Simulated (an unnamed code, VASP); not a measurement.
One calculation of Tl, two programs

```
Tl
1.0
     3.40140    0.00000    0.00000
    -1.70070    2.94570    0.00000
     0.00000    0.00000    5.44300
Tl
2
Direct
  0.33333 0.66667 0.25000
  0.66667 0.33333 0.75000
```

Alike in both runs: task single point; functional LDA; k mesh 11 × 11 × 6; occupations methfessel-paxton of order 1, width 0.03 eV; no spin polarisation.

|  | VASP | unnamed code |
| --- | --- | --- |
| version | VASP 6.6.1 | unnamed code |
| potentials or method | VASP PAW LDA potentials, release 64 (Tl_d) | plane waves (420 eV) with PAW, scalar-relativistic |
| plane-wave cutoff (eV) | 520 | 420 |
| valence electrons in the cell | 26 | 26 |

The unnamed code gave:

| Property | Result |
| --- | --- |
| pressure (GPa) | 0.0 |
| traceless stress, the component that is largest in VASP (GPa) | 0.69 |

Estimate VASP's values.

pressure (GPa): 0.0; traceless stress, the component that is largest in VASP (GPa): 0.73.

The unnamed code warns that its potentials were made for another functional, while VASP's fit it. LDA's correlation is that of Perdew and Zunger in VASP and of Perdew and Wang (1992) in the unnamed code.

Neither program's run includes spin-orbit coupling.

Cost of the runs:

- unnamed code: 1.4 s of wall time on 2 threads of an Arm Neoverse V1, started by `dft run input.yaml --threads 2 --pin off --max-ram 5120MiB --backend cpu --events-out ev --progress --plain --runs-dir out`.

Each time is that of a single run on a host shared with other jobs, which can slow it. A run may also have computed things that aren't shown. The unnamed code was a development build. These times show the scale of the cost.
